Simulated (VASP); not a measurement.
A run of VASP 6.6.1:

Contents of INCAR:

```
SYSTEM = Ni
PREC = Accurate ; ENCUT = 600
EDIFF = 1E-6 ; ISMEAR = -1
SIGMA = 0.1 ; LREAL = .FALSE.
LASPH = .TRUE. ; NELM = 120
ALGO = Normal ; ISIF = 2
LWAVE = .FALSE. ; LCHARG = .FALSE.
GGA = CA ; NBANDS = 17
ISYM = 0 ; GGA_COMPAT = .FALSE.
```

The input KPOINTS:

```
regular mesh
0
G
  7 12 10
  0 0 0
```

The input POSCAR:

```
Ni
1.0
   -1.7600000000     -3.5200000000     -1.7600000000
   -1.7600000000      0.0000000000     -1.7600000000
    1.7600000000      0.0000000000     -1.7600000000
Ni
2
Direct
    0.0000000000      0.0000000000      0.0000000000
    0.5000000000      0.0000000000      0.5000000000
```

Potentials or basis: VASP PAW LDA potentials, release 64 (Ni).

The run is started by

```console
$ cat potpaw_LDA.64/Ni/POTCAR > POTCAR
$ mpirun -np 1 vasp_std > vasp.out
```

Hardware: 1 thread of Oxide Virtual Turin-like Processor, on a shared host.

Task: Estimate the wall time of this run.

Result: Run time: 2.4 min on 1 thread of Oxide Virtual Turin-like Processor, on a shared host, peak memory 0.23 GiB. Counts: scf iterations 13, k points 422.
